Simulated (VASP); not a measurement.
Set up this calculation in VASP 6.6.1, as the native input.

```
Task                   : single point
Functional             : PBE
Potentials or basis    : VASP PAW PBE potentials, release 64 (C)
Cutoff                 : 520 eV
k mesh                 : 14 × 8 × 4
Occupations            : gaussian, width 0.1 eV
Spin                   : no spin polarisation
Dipole correction      : no
Further INCAR settings : ALGO = Normal; EDIFF = 1e-06; NBANDS = 26
```

The structure of C lies in POSCAR:

```
C
1.0
    2.4665773906      0.0000000000      0.0000000000
    0.0000000000      4.2720832870      0.0000000000
    0.0000000000      0.0000000000      8.2717134956
C
8
Direct
    0.5000000000      0.6666087842      0.5000000000
    0.0000000000      0.8333912158      0.5000000000
    0.5000000000      0.1666087842      0.0000000000
    0.0000000000      0.3333912158      0.0000000000
    0.0000000000      0.6666087842      0.0000000000
    0.5000000000      0.8333912158      0.0000000000
    0.0000000000      0.1666087842      0.5000000000
    0.5000000000      0.3333912158      0.5000000000
```

This cell differs from its parent crystal: strain along c alone, the other axes held: -3.0 %, then relaxed in part.

These files were run (other wordings do the same):

INCAR

```
SYSTEM = C
PREC = Accurate
ENCUT = 520
EDIFF = 1E-6
ISMEAR = 0
SIGMA = 0.1
LREAL = .FALSE.
LASPH = .TRUE.
NELM = 80
ALGO = Normal
ISIF = 2
LWAVE = .FALSE.
LCHARG = .TRUE.
GGA = PE
LELF = .TRUE.
LVHAR = .TRUE.
NBANDS = 26
```

KPOINTS

```
Automatic mesh
0
G
  14 8 4
  0 0 0
```

Potentials or basis: VASP PAW PBE potentials, release 64 (C).

Command:

```sh
$ cat potpaw_PBE.64/C/POTCAR > POTCAR
$ mpirun -np 1 vasp_std > vasp.out
```

It gave:

* Pressure: 0.4 GPa

Caveat: the cell differs from its parent crystal (strain along c alone, the other axes held: -3.0 %, then relaxed in part); this functional lacks dispersion, which binds layers or chains, so the pressure and a relaxed spacing across them are unreliable.

It took 110 s on 1 thread of AMD EPYC 9R45 96-Core Processor (Zen 5), on a shared host, peak memory 0.27 GiB.
